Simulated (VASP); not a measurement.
# Cu3Mo2 (I4/mmm) in VASP: single point with PBE

Aim: the single point of Cu3Mo2 with PBE.

Everything below comes from runs of VASP 6.6.1. Logs are shortened: lines on timing, memory, paths and dates and some standing lists are left out, and cuts for length are marked.

**1. The cell of the first run**

Symmetry: I4/mmm, No. 139, tetragonal system. Conventional cell: a = 3.167 Å, b = 3.167 Å, c = 13.884 Å, α = 90.00°, β = 90.00°, γ = 90.00°. Within 3.3 Å of Cu (site symmetry 4mm) lie 9 Cu at 2.49 to 3.17 Å and 5 Mo at 2.73 to 2.89 Å. Cu (site symmetry 4/mmm) has 12 Cu at 2.56 to 3.17 Å and 2 Mo at 2.81 Å within 3.4 Å. Mo (site symmetry 4mm) has 8 Mo at 2.60 to 3.17 Å and 6 Cu at 2.73 to 2.89 Å within 3.4 Å.

**2. Single point, PBE**

Input file INCAR:

```
SYSTEM = Cu3Mo2
PREC     = Accurate       ! precision mode
ENCUT    = 600            ! plane-wave cutoff, eV
EDIFF    = 1E-6           ! SCF threshold, eV
ISMEAR   = 0              ! smearing method
SIGMA    = 0.2            ! smearing width, eV
LREAL    = .FALSE.        ! projectors in reciprocal space
LASPH    = .TRUE.         ! aspherical terms in the spheres
NELM     = 120            ! most SCF steps
ALGO     = Normal         ! electronic algorithm
ISIF     = 2              ! what is computed and relaxed
LWAVE    = .FALSE.        ! write WAVECAR
LCHARG   = .FALSE.        ! write CHGCAR
GGA      = PE             ! functional
NBANDS   = 38             ! bands
GGA_COMPAT= .FALSE.
```

Input file KPOINTS:

```
regular mesh
0
G
  7 7 7
  0 0 0
```

Input file POSCAR:

```
Cu3Mo2
1.0
   -1.5832886454      1.5832886454      6.9418486009
    1.5832886454     -1.5832886454      6.9418486009
    1.5832886454      1.5832886454     -6.9418486009
Cu Mo
3 2
Direct
    0.5895311133      0.5895311133      0.0000000000
    0.0000000000      0.0000000000      0.0000000000
    0.4104688867      0.4104688867      0.0000000000
    0.2025135389      0.2025135389      0.0000000000
    0.7974864611      0.7974864611      0.0000000000
```

Potentials or basis: VASP PAW PBE potentials, release 64 (Cu, Mo_sv).

The run is started by

```bash
cat potpaw_PBE.64/Cu/POTCAR potpaw_PBE.64/Mo_sv/POTCAR > POTCAR
mpirun -np 1 vasp_std > vasp.out
```

OUTCAR:

```text
SYSTEM = Cu3Mo2
   PREC = Accurate
   ENCUT = 600
   EDIFF = 1E-6
   ISMEAR = 0
   LREAL = .FALSE.
   LASPH = .TRUE.
   NELM = 120
   ISIF = 2
   GGA = PE

 ion  position               nearest neighbor table
   1  0.590  0.590  0.000-   3 2.49   2 2.56   2 2.56   2 2.56   2 2.56   4 2.73   4 2.73   4 2.73
                             4 2.73   5 2.89
   2  0.000  0.000  0.000-   1 2.56   1 2.56   1 2.56   3 2.56   1 2.56   3 2.56   3 2.56   3 2.56
                             4 2.81   5 2.81
   3  0.410  0.410  0.000-   1 2.49   2 2.56   2 2.56   2 2.56   2 2.56   5 2.73   5 2.73   5 2.73
                             5 2.73   4 2.89
   4  0.203  0.203  0.000-   5 2.60   5 2.60   5 2.60   5 2.60   1 2.73   1 2.73   1 2.73   1 2.73
                             2 2.81   3 2.89
   5  0.797  0.797  0.000-   4 2.60   4 2.60   4 2.60   4 2.60   3 2.73   3 2.73   3 2.73   3 2.73
                             2 2.81   1 2.89

  LATTYP: Found a body centered tetragonal cell.
 ALAT       =     3.1665772908
 C/A-ratio  =     4.3844491787

  Lattice vectors:

 A1 = (  -1.5832886454,   1.5832886454,   6.9418486009)
 A2 = (   1.5832886454,  -1.5832886454,   6.9418486009)
 A3 = (   1.5832886454,   1.5832886454,  -6.9418486009)

Analysis of symmetry for initial positions (statically):
=====================================================================
 Subroutine PRICEL returns:
 Original cell was already a primitive cell.

 Routine SETGRP: Setting up the symmetry group for a
 body centered tetragonal supercell.

 Subroutine GETGRP returns: Found 16 space group operations
 (whereof 16 operations were pure point group operations)
 out of a pool of 16 trial point group operations.

The static configuration has the point symmetry D_4h.

Analysis of symmetry for dynamics (positions and initial velocities):
=====================================================================
 Subroutine PRICEL returns:
 Original cell was already a primitive cell.

 Routine SETGRP: Setting up the symmetry group for a
 body centered tetragonal supercell.

 Subroutine GETGRP returns: Found 16 space group operations
 (whereof 16 operations were pure point group operations)
 out of a pool of 16 trial point group operations.

The dynamic configuration has the point symmetry D_4h.

 Subroutine INISYM returns: Found 16 space group operations
 (whereof 16 operations are pure point group operations),
 and found     1 'primitive' translations

----------------------------------------------------------------------------------------

                                     Primitive cell

  volume of cell :      69.6074

  direct lattice vectors                    reciprocal lattice vectors
    -1.583288645  1.583288645  6.941848601     0.000000000  0.315798387  0.072026924
     1.583288645 -1.583288645  6.941848601     0.315798387  0.000000000  0.072026924
     1.583288645  1.583288645 -6.941848601     0.315798387  0.315798387  0.000000000

  length of vectors
     7.294029604  7.294029604  7.294029604     0.323908164  0.323908164  0.446606362

  position of ions in fractional coordinates (direct lattice)
     0.589531113  0.589531113  0.000000000
     0.000000000  0.000000000  0.000000000
     0.410468887  0.410468887  0.000000000
     0.202513539  0.202513539  0.000000000
     0.797486461  0.797486461  0.000000000

  ion indices of the primitive-cell ions
   primitive index   ion index
                 1           1
                 2           2
                 3           3
                 4           4
                 5           5

----------------------------------------------------------------------------------------

 KPOINTS: regular mesh

Automatic generation of k-mesh.
 Grid dimensions read from file:
 generate k-points for:    7    7    7

 Generating k-lattice:

  Cartesian coordinates                     Fractional coordinates (reciprocal lattice)
     0.000000000  0.045114055  0.010289561     0.142857143  0.000000000 -0.000000000
     0.045114055  0.000000000  0.010289561     0.000000000  0.142857143 -0.000000000
     0.045114055  0.045114055  0.000000000     0.000000000  0.000000000  0.142857143

  Length of vectors
     0.046272595  0.046272595  0.063800909

  Shift w.r.t. Gamma in fractional coordinates (k-lattice)
     0.000000000  0.000000000  0.000000000

 Subroutine IBZKPT returns following result:
 ===========================================

 Found     40 irreducible k-points:

 Following reciprocal coordinates:
            Coordinates               Weight
  0.000000  0.000000  0.000000      1.000000
  0.142857  0.000000 -0.000000      8.000000
  0.285714  0.000000 -0.000000      8.000000
  0.428571  0.000000 -0.000000      8.000000
  0.142857  0.142857 -0.000000      8.000000
  0.285714  0.142857 -0.000000     16.000000
[... 16 lines left out ...]
 -0.142857  0.285714  0.142857      8.000000
 -0.428571  0.428571  0.142857      8.000000
 [... further k-points ...]
   k-points           NKPTS =     40   k-points in BZ     NKDIM =     40   number of bands    NBANDS=     38
   number of dos      NEDOS =    301   number of ions     NIONS =      5
   total plane-waves  NPLWV = 216000
   dimension x,y,z NGX =    60 NGY =   60 NGZ =   60
   dimension x,y,z NGXF=   120 NGYF=  120 NGZF=  120
   ions per type =               3   2
   NGX,Y,Z   is equivalent  to a cutoff of  13.68, 13.68, 13.68 a.u.
   NGXF,Y,Z  is equivalent  to a cutoff of  27.35, 27.35, 27.35 a.u.
 SYSTEM =  Cu3Mo2
   PREC   = accura    normal or accurate (medium, high low for compatibility)
   ISTART =      0    job   : 0-new  1-cont  2-samecut
   ICHARG =      2    charge: 1-file 2-atom 10-const
   ISPIN  =      1    spin polarized calculation?
   LNONCOLLINEAR =      F non collinear calculations
   LSORBIT =      F    spin-orbit coupling
   LASPH  =      T    aspherical Exc in radial PAW
   ENCUT  =  600.0 eV  44.10 Ry    6.64 a.u.  14.57 14.57 14.57*2*pi/ulx,y,z
   NELM   =    120;   NELMIN=  2; NELMDL= -5     # of ELM steps
   EDIFF  = 0.1E-05   stopping-criterion for ELM
   LREAL  =      F    real-space projection
   EDIFFG = 0.1E-04   stopping-criterion for IOM
   NSW    =      0    number of steps for IOM
   IBRION =     -1    ionic relax: 0-MD 1-quasi-New 2-CG
   NFREE  =      0    steps in history (QN), initial steepest desc. (CG)
   ISIF   =      2    stress and relaxation
   ISYM   =      2    0-nonsym 1-usesym 2-fastsym
   POTIM  = 0.5000    time-step for ionic-motion
   TEBEG  =    0.0;   TEEND  =   0.0 temperature during run
   PSTRESS=    0.0 pullay stress
   NELECT =      61.0000    total number of electrons
   NUPDOWN=      -1.0000    fix difference up-down
   EMIN   =  10.00;   EMAX   =-10.00  energy-range for DOS
   EFERMI =   0.00;   METHOD = LEGACY
   ISMEAR =     0;   SIGMA  =   0.20  broadening in eV -4-tet -1-fermi 0-gaus
   EFERMI_NEDOS =   21; number of points for ismear=-14 and -15
   IALGO  =     38    algorithm
   IMIX   =      4    mixing-type and parameters
     AMIX     =   0.40;   BMIX     =  1.00
     AMIX_MAG =   1.60;   BMIX_MAG =  1.00
  volume/ion in A,a.u.               =      13.92        93.95
  Fermi-wavevector in a.u.,A,eV,Ry     =   1.566630  2.960501 33.393165  2.454328
  Thomas-Fermi vector in A             =   2.668929
   LORBIT       =      0    0 simple, 1 ext, 2 COOP (PROOUT), +10 PAW based schemes
   GGA     = PE    functional components
   LHFCALC =     F    Hartree Fock is set to
   AEXX    =    0.0000 exact exchange contribution
   IVDW    =     0    specifies the selected vdW correction
   LEPSILON=     F    determine dielectric tensor
   LRPA    =     F    only Hartree local field effects (RPA)
 non-spin polarized calculation
 Gauss-broadening in eV      SIGMA  =   0.20
  energy-cutoff  :      600.00
  volume of cell :       69.61
 maximum number of plane-waves:      2347
 NGX is ok and might be reduce to    60

 number of electron      60.9999997 magnetization

 Free energy of the ion-electron system (eV)
  ---------------------------------------------------
  ext. energy  EPLUGINS =         0.00000000
  ---------------------------------------------------
  free energy    TOTEN  =       -31.90497785 eV

  energy without entropy =      -31.83135008  energy(sigma->0) =      -31.86816397

 E-fermi :   9.1918     XC(G=0): -12.7623

 val. band max:        9.1693728477   @ k =  -0.2857  -0.4286   0.1429
 cond. band min:       9.1958631515   @ k =  -0.4286   0.4286   0.1429
 fundamental gap:      0.0264903037
 Fermi energy:         9.1917947466

 k-point     1 :       0.0000    0.0000    0.0000
  band No.  band energies     occupation
      1     -51.6021      2.00000
      2     -51.2155      2.00000
      3     -25.8205      2.00000
      4     -25.8205      2.00000
      5     -25.7917      2.00000
      6     -25.3264      2.00000
[... 30 lines left out ...]
     37      16.6669      0.00000
     38      17.2067      0.00000

 k-point     2 :       0.1429    0.0000   -0.0000
  band No.  band energies     occupation
      1     -51.5797      2.00000
      2     -51.2312      2.00000
      3     -25.9060      2.00000
      4     -25.8234      2.00000
      5     -25.7767      2.00000
      6     -25.2609      2.00000
[... 30 lines left out ...]
     37      15.0756      0.00000
     38      16.7536      0.00000

 k-point     3 :       0.2857    0.0000   -0.0000
  band No.  band energies     occupation
      1     -51.5187      2.00000
      2     -51.2772      2.00000
      3     -26.0384      2.00000
      4     -25.9189      2.00000
      5     -25.6547      2.00000
      6     -25.1632      2.00000
[... 30 lines left out ...]
     37      12.7973      0.00000
     38      14.4783      0.00000

 k-point     4 :       0.4286    0.0000   -0.0000
  band No.  band energies     occupation
      1     -51.4351      2.00000
      2     -51.3488      2.00000
      3     -26.0926      2.00000
      4     -26.0369      2.00000
      5     -25.4813      2.00000
      6     -25.2934      2.00000
[... 30 lines left out ...]
     37      12.6737      0.00000
     38      12.9416      0.00000
[... 703 lines left out ...]
      4     -26.0506      2.00000
      5     -25.5533      2.00000
      6     -25.3730      2.00000
[... 30 lines left out ...]
     37      13.1974      0.00000
     38      13.6388      0.00000

 k-point    23 :      -0.1429    0.2857    0.1429
  band No.  band energies     occupation
      1     -51.4351      2.00000
      2     -51.3488      2.00000
      3     -26.0926      2.00000
      4     -26.0370      2.00000
      5     -25.4813      2.00000
      6     -25.2934      2.00000
[... 30 lines left out ...]
     37      12.6651      0.00000
     38      12.7033      0.00000

 k-point    24 :      -0.4286    0.4286    0.1429
  band No.  band energies     occupation
      1     -51.4065      2.00000
      2     -51.3526      2.00000
      3     -26.1284      2.00000
      4     -26.1083      2.00000
      5     -25.6082      2.00000
      6     -25.4597      2.00000
[... 30 lines left out ...]
     37      14.0577      0.00000
     38      14.9589      0.00000

 [... further k-points ...]

------------------------ aborting loop because EDIFF is reached ----------------------------------------

  FORCE on cell =-STRESS in cart. coord.  units (eV):
  Direction    XX          YY          ZZ          XY          YZ          ZX
  --------------------------------------------------------------------------------------
  -------------------------------------------------------------------------------------
  Total        0.3119444      0.3119444      0.2673602      0.0000000     -0.0000000      0.0000000
  in kB        7.1801324      7.1801324      6.1539217      0.0000000     -0.0000000      0.0000000
  external PRESSURE =       6.8380622 kB  Pullay stress =       0.0000000 kB

 VOLUME and BASIS-vectors are now :
 -----------------------------------------------------------------------------
  energy-cutoff  :      600.00
  volume of cell :       69.61
      direct lattice vectors                 reciprocal lattice vectors
    -1.583288645  1.583288645  6.941848601     0.000000000  0.315798387  0.072026924
     1.583288645 -1.583288645  6.941848601     0.315798387  0.000000000  0.072026924
     1.583288645  1.583288645 -6.941848601     0.315798387  0.315798387  0.000000000

 POSITION                                       TOTAL-FORCE (eV/Angst)
 -----------------------------------------------------------------------------------
      0.00000      0.00000      8.18487         0.000000      0.000000     -0.024279
      0.00000      0.00000      0.00000         0.000000      0.000000      0.000000
      0.00000      0.00000      5.69883        -0.000000     -0.000000      0.024279
      0.00000      0.00000      2.81164         0.000000      0.000000      0.008611
      0.00000      0.00000     11.07206        -0.000000     -0.000000     -0.008611
 -----------------------------------------------------------------------------------
    total drift:                               -0.000000     -0.000000      0.000000

  FREE ENERGIE OF THE ION-ELECTRON SYSTEM (eV)
  ---------------------------------------------------
  free  energy   TOTEN  =       -31.9049778487 eV

  energy  without entropy=      -31.8313500835  energy(sigma->0) =      -31.86816397
```

Wall time 12 min (1 thread of Intel Xeon 8481C, shared host); peak memory 0.52 GiB.

What came out:

```
Free energy            : -31.9050 eV
Pressure               : 0.7 GPa
Largest force          : 0.024 eV/Å
Band gap on the k mesh : zero (an odd number of electrons rules out a gap without spin polarisation)
```

Forces on the atoms (eV/Å):
```
Cu   0.000  0.000 -0.024
Cu   0.000  0.000  0.000
Cu   0.000  0.000  0.024
Mo   0.000  0.000  0.009
Mo   0.000  0.000 -0.009
```

The gap in the log of VASP goes by the Fermi energy; the results here count the filled bands.